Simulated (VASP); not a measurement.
Set up this calculation in VASP 6.6.1, as the native input.

```yaml
Task: single point
Functional: PBE
Potentials_or_basis: VASP PAW PBE potentials, release 64 (Cr_sv, O)
Cutoff: 520 eV
k_mesh: 12 × 12 × 1
Occupations: fermi-dirac, width 0.02 eV
Spin: no spin polarisation
Dipole_correction: yes
Further_INCAR_settings: ALGO = Normal; EDIFF = 1e-06; NBANDS = 20; NELMDL = -8
```

The structure of CrO2 lies in POSCAR:

```
CrO2
1.0
    2.6201596038      0.0000000000      0.0000000000
   -1.3100798019      2.2691247789      0.0000000000
    0.0000000000      0.0000000000     28.8147732808
Cr O
1 2
Direct
    0.3333333333      0.6666666667      0.3123397818
    0.6666666667      0.3333333333      0.3524670742
    0.6666666667      0.3333333333      0.2722124894
```

The input as run:

INCAR

```
PREC = Accurate
ENCUT = 520
EDIFF = 1E-6
ISMEAR = -1
SIGMA = 0.02
LREAL = F
LASPH = T
NELM = 120
ALGO = Normal
ISIF = 2
LWAVE = F
LCHARG = T
LDIPOL = T
IDIPOL = 3
DIPOL = 0.5 0.5 0.312
GGA = PE
LELF = T
LVHAR = T
LVACPOTAV = T
NBANDS = 20
GGA_COMPAT = F
NELMDL = -8
```

KPOINTS

```
regular mesh
0
Gamma
  12 12 1
```

Potentials or basis: VASP PAW PBE potentials, release 64 (Cr_sv, O).

Command:

```bash
$ cat potpaw_PBE.64/Cr_sv/POTCAR potpaw_PBE.64/O/POTCAR > POTCAR
$ mpirun -np 1 vasp_std > vasp.out
```

It gave:

```
Largest force          : 0.017 eV/Å
Band gap on the k mesh : 0.40 eV (least direct gap 1.62 eV)
```

Caveat: the run has no spin polarisation.

It took 3.1 min on 1 thread of Intel(R) Xeon(R) Platinum 8375C CPU @ 2.90GHz (Ice Lake) (shared host), peak memory 0.3 GiB.
